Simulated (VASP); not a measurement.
# Cu3B in VASP: a series of runs

The runs below take Cu3B through single point, with PBE.

All numbers are computed with VASP 6.6.1; they aren't measurements. Logs are shortened: lines on timing, memory, paths and dates and some standing lists are left out, and cuts for length are marked.

## Step 1: The cell of the first run

It takes space group I4/mmm (No. 139, tetragonal). Conventional cell: a = 3.463 Å, b = 3.463 Å, c = 6.939 Å, α = 90.00°, β = 90.00°, γ = 90.00°. Cu (site symmetry -4m2) has 8 Cu at 2.45 Å and 4 B at 2.45 Å within 3.2 Å. Cu (site symmetry 4/mmm) has 4 B at 2.45 Å and 8 Cu at 2.45 Å within 3.2 Å. Within 3.2 Å of B (site symmetry 4/mmm) lie 12 Cu at 2.45 Å.

The cell was generated, and may not be a known phase.

## Step 2: Single point, PBE

Input file INCAR:

```
PREC = Accurate ; ENCUT = 600
EDIFF = 1E-6 ; ISMEAR = 0
SIGMA = 0.2 ; LREAL = F
LASPH = T ; NELM = 120
ALGO = Normal ; ISIF = 2
LWAVE = F ; LCHARG = F
GGA = PE ; NBANDS = 26
GGA_COMPAT = F
```

Input file KPOINTS:

```
regular mesh
0
Gamma
  8 8 8
```

Input file POSCAR:

```
Cu3B
1.0
   -1.7312831674      1.7312831674      3.4696228835
    1.7312831674     -1.7312831674      3.4696228835
    1.7312831674      1.7312831674     -3.4696228835
Cu B
3 1
Direct
    0.7500000000      0.2500000000      0.5000000000
    0.2500000000      0.7500000000      0.5000000000
    0.5000000000      0.5000000000      0.0000000000
    0.0000000000      0.0000000000      0.0000000000
```

Potentials or basis: VASP PAW PBE potentials, release 64 (Cu, B).

Started as:

```console
$ cat potpaw_PBE.64/Cu/POTCAR potpaw_PBE.64/B/POTCAR > POTCAR
$ mpirun -np 1 vasp_std > vasp.out
```

OUTCAR:

```text
PREC = Accurate
   ENCUT = 600
   EDIFF = 1E-6
   ISMEAR = 0
   LREAL = F
   LASPH = T
   NELM = 120
   ISIF = 2
   GGA = PE

 ion  position               nearest neighbor table
   1  0.750  0.250  0.500-   2 2.45   2 2.45   2 2.45   2 2.45   4 2.45   3 2.45   4 2.45   4 2.45
                             3 2.45   3 2.45   4 2.45   3 2.45
   2  0.250  0.750  0.500-   1 2.45   1 2.45   1 2.45   1 2.45   4 2.45   3 2.45   4 2.45   3 2.45
                             4 2.45   4 2.45   3 2.45   3 2.45
   3  0.500  0.500  0.000-   4 2.45   4 2.45   4 2.45   4 2.45   2 2.45   1 2.45   2 2.45   1 2.45
                             2 2.45   2 2.45   1 2.45   1 2.45
   4  0.000  0.000  0.000-   3 2.45   3 2.45   3 2.45   3 2.45   2 2.45   1 2.45   2 2.45   2 2.45
                             1 2.45   1 2.45   2 2.45   1 2.45

  LATTYP: Found a body centered tetragonal cell.
 ALAT       =     3.4625663348
 C/A-ratio  =     2.0040759067

  Lattice vectors:

 A1 = (  -1.7312831674,   1.7312831674,   3.4696228835)
 A2 = (   1.7312831674,  -1.7312831674,   3.4696228835)
 A3 = (   1.7312831674,   1.7312831674,  -3.4696228835)

Analysis of symmetry for initial positions (statically):
=====================================================================
 Subroutine PRICEL returns:
 Original cell was already a primitive cell.

 Routine SETGRP: Setting up the symmetry group for a
 body centered tetragonal supercell.

 Subroutine GETGRP returns: Found 16 space group operations
 (whereof 16 operations were pure point group operations)
 out of a pool of 16 trial point group operations.

The static configuration has the point symmetry D_4h.

Analysis of symmetry for dynamics (positions and initial velocities):
=====================================================================
 Subroutine PRICEL returns:
 Original cell was already a primitive cell.

 Routine SETGRP: Setting up the symmetry group for a
 body centered tetragonal supercell.

 Subroutine GETGRP returns: Found 16 space group operations
 (whereof 16 operations were pure point group operations)
 out of a pool of 16 trial point group operations.

The dynamic configuration has the point symmetry D_4h.

 Subroutine INISYM returns: Found 16 space group operations
 (whereof 16 operations are pure point group operations),
 and found     1 'primitive' translations

----------------------------------------------------------------------------------------

                                     Primitive cell

  volume of cell :      41.5986

  direct lattice vectors                    reciprocal lattice vectors
    -1.731283167  1.731283167  3.469622884     0.000000000  0.288803131  0.144107881
     1.731283167 -1.731283167  3.469622884     0.288803131  0.000000000  0.144107881
     1.731283167  1.731283167 -3.469622884     0.288803131  0.288803131  0.000000000

  length of vectors
     4.246523963  4.246523963  4.246523963     0.322760484  0.322760484  0.408429305

  position of ions in fractional coordinates (direct lattice)
     0.750000000  0.250000000  0.500000000
     0.250000000  0.750000000  0.500000000
     0.500000000  0.500000000  0.000000000
     0.000000000  0.000000000  0.000000000

  ion indices of the primitive-cell ions
   primitive index   ion index
                 1           1
                 2           2
                 3           3
                 4           4

----------------------------------------------------------------------------------------

 KPOINTS: regular mesh

Automatic generation of k-mesh.
 Grid dimensions read from file:
 generate k-points for:    8    8    8

 Generating k-lattice:

  Cartesian coordinates                     Fractional coordinates (reciprocal lattice)
     0.000000000  0.036100391  0.018013485     0.125000000  0.000000000 -0.000000000
     0.036100391  0.000000000  0.018013485     0.000000000  0.125000000 -0.000000000
     0.036100391  0.036100391  0.000000000     0.000000000  0.000000000  0.125000000

  Length of vectors
     0.040345060  0.040345060  0.051053663

  Shift w.r.t. Gamma in fractional coordinates (k-lattice)
     0.000000000  0.000000000  0.000000000

 Subroutine IBZKPT returns following result:
 ===========================================

 Found     59 irreducible k-points:

 Following reciprocal coordinates:
            Coordinates               Weight
  0.000000  0.000000  0.000000      1.000000
  0.125000  0.000000  0.000000      8.000000
  0.250000  0.000000  0.000000      8.000000
  0.375000  0.000000  0.000000      8.000000
  0.500000  0.000000  0.000000      4.000000
  0.125000  0.125000  0.000000      8.000000
[... 16 lines left out ...]
  0.250000  0.125000  0.125000     16.000000
  0.375000  0.125000  0.125000      8.000000
 [... further k-points ...]
   k-points           NKPTS =     59   k-points in BZ     NKDIM =     59   number of bands    NBANDS=     26
   number of dos      NEDOS =    301   number of ions     NIONS =      4
   total plane-waves  NPLWV =  46656
   dimension x,y,z NGX =    36 NGY =   36 NGZ =   36
   dimension x,y,z NGXF=    72 NGYF=   72 NGZF=   72
   ions per type =               3   1
   NGX,Y,Z   is equivalent  to a cutoff of  14.09, 14.09, 14.09 a.u.
   NGXF,Y,Z  is equivalent  to a cutoff of  28.19, 28.19, 28.19 a.u.
 SYSTEM =  unknown system
   PREC   = accura    normal or accurate (medium, high low for compatibility)
   ISTART =      0    job   : 0-new  1-cont  2-samecut
   ICHARG =      2    charge: 1-file 2-atom 10-const
   ISPIN  =      1    spin polarized calculation?
   LNONCOLLINEAR =      F non collinear calculations
   LSORBIT =      F    spin-orbit coupling
   LASPH  =      T    aspherical Exc in radial PAW
   ENCUT  =  600.0 eV  44.10 Ry    6.64 a.u.   8.48  8.48  8.48*2*pi/ulx,y,z
   NELM   =    120;   NELMIN=  2; NELMDL= -5     # of ELM steps
   EDIFF  = 0.1E-05   stopping-criterion for ELM
   LREAL  =      F    real-space projection
   EDIFFG = 0.1E-04   stopping-criterion for IOM
   NSW    =      0    number of steps for IOM
   IBRION =     -1    ionic relax: 0-MD 1-quasi-New 2-CG
   NFREE  =      0    steps in history (QN), initial steepest desc. (CG)
   ISIF   =      2    stress and relaxation
   ISYM   =      2    0-nonsym 1-usesym 2-fastsym
   POTIM  = 0.5000    time-step for ionic-motion
   TEBEG  =    0.0;   TEEND  =   0.0 temperature during run
   PSTRESS=    0.0 pullay stress
   NELECT =      36.0000    total number of electrons
   NUPDOWN=      -1.0000    fix difference up-down
   EMIN   =  10.00;   EMAX   =-10.00  energy-range for DOS
   EFERMI =   0.00;   METHOD = LEGACY
   ISMEAR =     0;   SIGMA  =   0.20  broadening in eV -4-tet -1-fermi 0-gaus
   EFERMI_NEDOS =   21; number of points for ismear=-14 and -15
   IALGO  =     38    algorithm
   IMIX   =      4    mixing-type and parameters
     AMIX     =   0.40;   BMIX     =  1.00
     AMIX_MAG =   1.60;   BMIX_MAG =  1.00
  volume/ion in A,a.u.               =      10.40        70.18
  Fermi-wavevector in a.u.,A,eV,Ry     =   1.560089  2.948142 33.114936  2.433879
  Thomas-Fermi vector in A             =   2.663352
   LORBIT       =      0    0 simple, 1 ext, 2 COOP (PROOUT), +10 PAW based schemes
   GGA     = PE    functional components
   LHFCALC =     F    Hartree Fock is set to
   AEXX    =    0.0000 exact exchange contribution
   IVDW    =     0    specifies the selected vdW correction
   LEPSILON=     F    determine dielectric tensor
   LRPA    =     F    only Hartree local field effects (RPA)
 non-spin polarized calculation
 Gauss-broadening in eV      SIGMA  =   0.20
  energy-cutoff  :      600.00
  volume of cell :       41.60
 maximum number of plane-waves:      1401
 NGX is ok and might be reduce to    36

 number of electron      35.9999990 magnetization

 Free energy of the ion-electron system (eV)
  ---------------------------------------------------
  ext. energy  EPLUGINS =         0.00000000
  ---------------------------------------------------
  free energy    TOTEN  =       -16.14632363 eV

  energy without entropy =      -16.11558491  energy(sigma->0) =      -16.13095427

 E-fermi :   8.0470     XC(G=0): -12.8098

 val. band max:        8.0275665753   @ k =   0.5000   0.1250   0.0000
 cond. band min:       8.0554143786   @ k =  -0.1250   0.2500   0.1250
 fundamental gap:      0.0278478034
 Fermi energy:         8.0470219763

 k-point     1 :       0.0000    0.0000    0.0000
  band No.  band energies     occupation
      1      -3.2689      2.00000
      2       2.7839      2.00000
      3       2.9248      2.00000
      4       3.3965      2.00000
      5       3.5568      2.00000
      6       3.5568      2.00000
[... 18 lines left out ...]
     25      15.4455      0.00000
     26      18.4089      0.00000

 k-point     2 :       0.1250    0.0000    0.0000
  band No.  band energies     occupation
      1      -3.0358      2.00000
      2       2.7051      2.00000
      3       3.1153      2.00000
      4       3.3537      2.00000
      5       3.4021      2.00000
      6       3.6510      2.00000
[... 18 lines left out ...]
     25      16.6151      0.00000
     26      19.2610      0.00000

 k-point     3 :       0.2500    0.0000    0.0000
  band No.  band energies     occupation
      1      -2.3551      2.00000
      2       2.5558      2.00000
      3       3.0248      2.00000
      4       3.3565      2.00000
      5       3.4445      2.00000
      6       3.7680      2.00000
[... 572 lines left out ...]
 k-point    23 :       0.2500    0.1250    0.1250
  band No.  band energies     occupation
      1      -0.7210      2.00000
      2       1.9113      2.00000
      3       3.1283      2.00000
      4       3.2380      2.00000
      5       3.5870      2.00000
      6       3.9307      2.00000
[... 18 lines left out ...]
     25      18.8511      0.00000
     26      19.7020      0.00000

 k-point    24 :       0.3750    0.1250    0.1250
  band No.  band energies     occupation
      1      -0.0041      2.00000
      2       1.3850      2.00000
      3       2.9950      2.00000
      4       3.1556      2.00000
      5       3.5769      2.00000
      6       3.9187      2.00000
[... 18 lines left out ...]
     25      19.2893      0.00000
     26      20.5476      0.00000

 [... further k-points ...]

------------------------ aborting loop because EDIFF is reached ----------------------------------------

  FORCE on cell =-STRESS in cart. coord.  units (eV):
  Direction    XX          YY          ZZ          XY          YZ          ZX
  --------------------------------------------------------------------------------------
  -------------------------------------------------------------------------------------
  Total        0.2016233      0.2016233      0.0731331      0.0000000      0.0000000     -0.0000000
  in kB        7.7655604      7.7655604      2.8167358      0.0000000      0.0000000     -0.0000000
  external PRESSURE =       6.1159522 kB  Pullay stress =       0.0000000 kB

 VOLUME and BASIS-vectors are now :
 -----------------------------------------------------------------------------
  energy-cutoff  :      600.00
  volume of cell :       41.60
      direct lattice vectors                 reciprocal lattice vectors
    -1.731283167  1.731283167  3.469622884     0.000000000  0.288803131  0.144107881
     1.731283167 -1.731283167  3.469622884     0.288803131  0.000000000  0.144107881
     1.731283167  1.731283167 -3.469622884     0.288803131  0.288803131  0.000000000

 POSITION                                       TOTAL-FORCE (eV/Angst)
 -----------------------------------------------------------------------------------
      0.00000      1.73128      1.73481        -0.000000     -0.000000     -0.000000
      1.73128      0.00000      1.73481         0.000000      0.000000     -0.000000
      0.00000      0.00000      3.46962         0.000000      0.000000      0.000000
      0.00000      0.00000      0.00000         0.000000      0.000000      0.000000
 -----------------------------------------------------------------------------------
    total drift:                               -0.000000      0.000000      0.000000

  FREE ENERGIE OF THE ION-ELECTRON SYSTEM (eV)
  ---------------------------------------------------
  free  energy   TOTEN  =       -16.1463236350 eV

  energy  without entropy=      -16.1155849109  energy(sigma->0) =      -16.13095427
```

It took 99 s on 1 thread of Intel Xeon (Emerald Rapids), shared host; peak memory 0.23 GiB.

What came out:

```
Free energy            : -16.1463 eV
Pressure               : 0.6 GPa
Band gap on the k mesh : zero (bands 18 and 19 overlap by 3.36 eV)
```

Stress tensor (GPa, compression positive):
```
0.78 0.00 0.00
0.00 0.78 0.00
0.00 0.00 0.28
```

## Step 3: Single point, PBE

This run uses another cell than the first one, of 11.61 Å³/atom.

Input file INCAR:

```
  ALGO = Normal
  EDIFF = 1E-6
  ENCUT = 600
  GGA = PE
  GGA_COMPAT = F
  ISIF = 2
  ISMEAR = 0
  LASPH = T
  LCHARG = F
  LREAL = F
  LWAVE = F
  NBANDS = 26
  NELM = 120
  PREC = Accurate
  SIGMA = 0.2
```

Input file KPOINTS:

```
k-points
0
Gamma
  6 6 6
```

Input file POSCAR:

```
Cu3B
1.0
    0.0000000000      2.0101269533      5.7316242057
    2.0159999404      0.0000000000      5.7316242057
    2.0159999404      2.0101269533      0.0000000000
Cu B
3 1
Direct
    0.1778097283      0.1778097283      0.8221902717
    0.8221902717      0.8221902717      0.1778097283
    0.5000000000      0.5000000000      0.5000000000
    0.0000000000      0.0000000000      0.0000000000
```

Potentials or basis: VASP PAW PBE potentials, release 64 (Cu, B).

Started as:

```console
$ cat potpaw_PBE.64/Cu/POTCAR potpaw_PBE.64/B/POTCAR > POTCAR
$ mpirun -np 1 vasp_std > vasp.out
```

OUTCAR:

```text
EDIFF = 1E-6
   ENCUT = 600
   GGA = PE
   ISIF = 2
   ISMEAR = 0
   LASPH = T
   LREAL = F
   NELM = 120
   PREC = Accurate

 ion  position               nearest neighbor table
   1  0.178  0.178  0.822-   4 2.04   2 2.60   2 2.60   2 2.61   2 2.61
   2  0.822  0.822  0.178-   4 2.04   1 2.60   1 2.60   1 2.61   1 2.61
   3  0.500  0.500  0.500-   4 2.01   4 2.01   4 2.02   4 2.02
   4  0.000  0.000  0.000-   3 2.01   3 2.01   3 2.02   3 2.02   1 2.04   2 2.04

[... 897 lines left out ...]
  FORCE on cell =-STRESS in cart. coord.  units (eV):
  Direction    XX          YY          ZZ          XY          YZ          ZX
  --------------------------------------------------------------------------------------
  -------------------------------------------------------------------------------------
  Total        0.0639477      0.2772579      0.2925611      0.0000000      0.0000000      0.0000000
  in kB        2.2055331      9.5625286     10.0903337      0.0000000      0.0000000      0.0000000
  external PRESSURE =       7.2861318 kB  Pullay stress =       0.0000000 kB

 VOLUME and BASIS-vectors are now :
 -----------------------------------------------------------------------------
  energy-cutoff  :      600.00
  volume of cell :       46.45
      direct lattice vectors                 reciprocal lattice vectors
     0.000000000  2.010126953  5.731624206    -0.248015880  0.248740508  0.087235307
     2.015999940  0.000000000  5.731624206     0.248015880 -0.248740508  0.087235307
     2.015999940  2.010126953  0.000000000     0.248015880  0.248740508 -0.087235307

 POSITION                                       TOTAL-FORCE (eV/Angst)
 -----------------------------------------------------------------------------------
      2.01600      2.01013      2.03828        -0.000000      0.000000      0.034364
      2.01600      2.01013      9.42497        -0.000000      0.000000     -0.034364
      2.01600      2.01013      5.73162        -0.000000     -0.000000     -0.000000
      0.00000      0.00000      0.00000         0.000000      0.000000     -0.000000
 -----------------------------------------------------------------------------------
    total drift:                               -0.000000     -0.000000     -0.000000

  FREE ENERGIE OF THE ION-ELECTRON SYSTEM (eV)
  ---------------------------------------------------
  free  energy   TOTEN  =       -16.1159913474 eV

  energy  without entropy=      -16.0921055636  energy(sigma->0) =      -16.10404846
```

OSZICAR:

```text
N       E                     dE             d eps       ncg     rms          rms(c)
DAV:   1     0.271528528481E+03    0.27153E+03   -0.18064E+04  2400   0.257E+03
DAV:   2     0.325685038155E+01   -0.26827E+03   -0.25625E+03  2392   0.382E+02
DAV:   3    -0.214600387814E+02   -0.24717E+02   -0.23362E+02  2786   0.150E+02
DAV:   4    -0.221725789252E+02   -0.71254E+00   -0.70456E+00  3366   0.285E+01
DAV:   5    -0.221785131140E+02   -0.59342E-02   -0.59309E-02  3198   0.230E+00    0.197E+01
DAV:   6    -0.211414764535E+02    0.10370E+01   -0.54771E+01  2996   0.193E+02    0.141E+01
DAV:   7    -0.161740999727E+02    0.49674E+01   -0.15888E+01  2938   0.938E+01    0.183E+00
DAV:   8    -0.161420873941E+02    0.32013E-01   -0.80700E-01  3566   0.104E+01    0.909E-01
DAV:   9    -0.161229338041E+02    0.19154E-01   -0.72778E-02  3296   0.692E+00    0.619E-01
DAV:  10    -0.161170105701E+02    0.59232E-02   -0.14954E-02  3632   0.703E+00    0.195E-01
DAV:  11    -0.161162578290E+02    0.75274E-03   -0.24364E-03  3890   0.118E+00    0.110E-01
DAV:  12    -0.161159789887E+02    0.27884E-03   -0.75979E-04  4014   0.715E-01    0.198E-02
DAV:  13    -0.161159909486E+02   -0.11960E-04   -0.15877E-04  3402   0.196E-01    0.688E-03
DAV:  14    -0.161159913474E+02   -0.39882E-06   -0.29686E-06  2414   0.722E-02
   1 F= -.16115991E+02 E0= -.16104048E+02  d E =-.238858E-01
```

stdout:

```text
POSCAR found type information on POSCAR CuB
 POSCAR found :  2 types and       4 ions
 scaLAPACK will be used
 LDA part: xc-table for (Slater+PW92), standard interpolation
 POSCAR, INCAR and KPOINTS ok, starting setup
 FFT: planning ... GRIDC
 FFT: planning ... GRID_SOFT
 FFT: planning ... GRID
 WAVECAR not read
 entering main loop
```

It took 4 min on 1 thread of Intel Xeon 8481C, shared host; peak memory 0.25 GiB.

What came out:

- Free energy: -16.1160 eV
- Pressure: 0.7 GPa
- Largest force: 0.034 eV/Å
- Band gap on the k mesh: zero (bands 18 and 19 overlap by 0.98 eV)

Forces in eV/Å, atoms in the order of the input:
```
Cu   0.000  0.000  0.034
Cu   0.000  0.000 -0.034
Cu   0.000  0.000  0.000
B    0.000  0.000  0.000
```

Levels at points of the mesh, in eV from the Fermi level:
```csv
k point,band 15,band 16,band 17,band 18,band 19,band 20,band 21,band 22
"(0.00, 0.00, 0.00)",-2.60,-2.53,-2.27,-2.09,2.11,2.14,7.59,9.24
"(0.50, 0.00, 0.00)",-2.26,-2.20,-2.12,-1.25,-0.08,1.46,4.45,5.90
"(0.50, 0.50, 0.00)",-2.31,-2.30,-2.09,-0.67,1.92,1.95,3.72,10.41
"(0.50, 0.00, 0.50)",-2.03,-2.02,-1.49,0.39,0.84,2.23,3.11,3.48
"(0.00, 0.50, 0.50)",-2.03,-2.02,-1.48,0.40,0.84,2.27,3.10,3.44
```

Caveat: the k points lie up to 0.38 Å⁻¹ apart, too coarse for converged energies and pressures of a metal.

The gap in the log of VASP goes by the Fermi energy; the results here count the filled bands.